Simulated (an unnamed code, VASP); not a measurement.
One calculation of Au, two programs

INCAR

```
SYSTEM = Au
  PREC = Accurate
  ENCUT = 600
  EDIFF = 1E-7
  ISMEAR = 0
  SIGMA = 0.1
  LREAL = .FALSE.
  LASPH = .TRUE.
  NELM = 100
  ALGO = Fast
  ISIF = 3
  LWAVE = .FALSE.
  LCHARG = .FALSE.
  GGA = PE
  IBRION = 2
  NSW = 100
  EDIFFG = -0.01
```

Contents of KPOINTS:

```
Automatic mesh
0
G
  20 20 20
  0 0 0
```

The input POSCAR:

```
Au
1.0
    2.7446258108      0.0000000000      0.0000000000
    0.0000000000      2.7446258108      0.0000000000
    0.0000000000      0.0000000000      2.7446258108
Au
1
Direct
    0.5000000000      0.5000000000      0.5000000000
```

Input for the unnamed code:

```yaml
crystal:
  lattice:
    - [2.7446258108, 0.0, 0.0]
    - [0.0, 2.7446258108, 0.0]
    - [0.0, 0.0, 2.7446258108]
  atoms:
    - { symbol: Au, position: [0.5, 0.5, 0.5] }
basis:
  ecutwfc: 420
kpoints:
  mp_grid: { grid: [20, 20, 20] }
hamiltonian:
  xc: pbe
scf:
  occupations: { method: gaussian, width: 0.1 }
output:
  forces: true
  stress: true
  eigenvalues: true
  write_density: true
  write_potential: true
  elf: true
  volumetric_format: npy
relax:
  adjacent_minimum: "off"
  f_tol: 0.01
  max_steps: 80
  cell: { stress_tol: 0.05 }
```

Alike in both runs: task relaxation of cell and atoms; functional PBE; k mesh 20 × 20 × 20; occupations gaussian, width 0.1 eV; no spin polarisation.

```csv
,VASP,unnamed code
version,VASP 6.6.1,unnamed code
potentials or method,"VASP PAW PBE potentials, release 64 (Au)","scalar-relativistic, plane waves, PAW"
plane-wave cutoff (eV),600,420
valence electrons in the cell,11,19
```

```tsv
	VASP	unnamed code	unnamed code less VASP
gap on the k mesh at the Fermi level, each at its own relaxed structure (eV)	none	none	-
relaxed volume (Å³/atom)	20.74	20.76	+0.022
relaxed length of the cell vector where the two differ most in proportion (Å)	2.747	2.748	+0.0010
```

A gap of «none» marks a metal or a gap that the smearing closes. VASP's potentials hold 11 valence electrons a cell and the unnamed code's 19, so a difference there can come from the potentials and not from the codes.

Neither program's run includes spin-orbit coupling.

Run times:

- unnamed code: 42 s of wall time on 1 thread of an Intel Xeon at 2.5 GHz (Skylake/Cascade Lake), started by `dft run input.yaml --threads 1 --pin off --max-ram 2560MiB --backend cpu --events-out ev --progress --plain --runs-dir out`.

Each time is that of a single run on a host shared with other jobs, which can slow it. The unnamed code's time covers its whole relaxation, of 4 steps. The unnamed code was a development build. These times show the scale of the cost.
